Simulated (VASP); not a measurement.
A run of VASP 6.6.1 is set up as follows.

The input INCAR:

```
ALGO = Normal
EDIFF = 1E-6
ENCUT = 520
GGA = PE
ISIF = 2
ISMEAR = -1
LASPH = T
LCHARG = F
LREAL = F
LWAVE = F
NBANDS = 10
NELM = 80
PREC = Accurate
SIGMA = 0.05
```

The input KPOINTS:

```
k-points
0
Gamma
  12 12 12
```

Contents of POSCAR:

```
Na
1.0
   -2.0751500000      2.0751500000      2.1175000000
    2.0751500000     -2.0751500000      2.1175000000
    2.0751500000      2.0751500000     -2.1175000000
Na
1
Direct
    0.0000000000      0.0000000000      0.0000000000
```

Potentials or basis: VASP PAW PBE potentials, release 64 (Na_pv).

Run with:

```console
$ cat potpaw_PBE.64/Na_pv/POTCAR > POTCAR
$ mpirun -np 1 vasp_std > vasp.out
```

(1) Predict the pressure.

(2) Estimate the band gap on the k mesh.

Answers

(1) 0.1 GPa.

(2) zero (an odd number of electrons rules out a gap without spin polarisation).

Caveat: the cell differs from its parent crystal (equal xx and yy strain of -2 %).

The PBE single point behind this took 25 s of wall time on one MPI rank of Intel Xeon Platinum 8488C (Sapphire Rapids). The host was shared with other jobs.
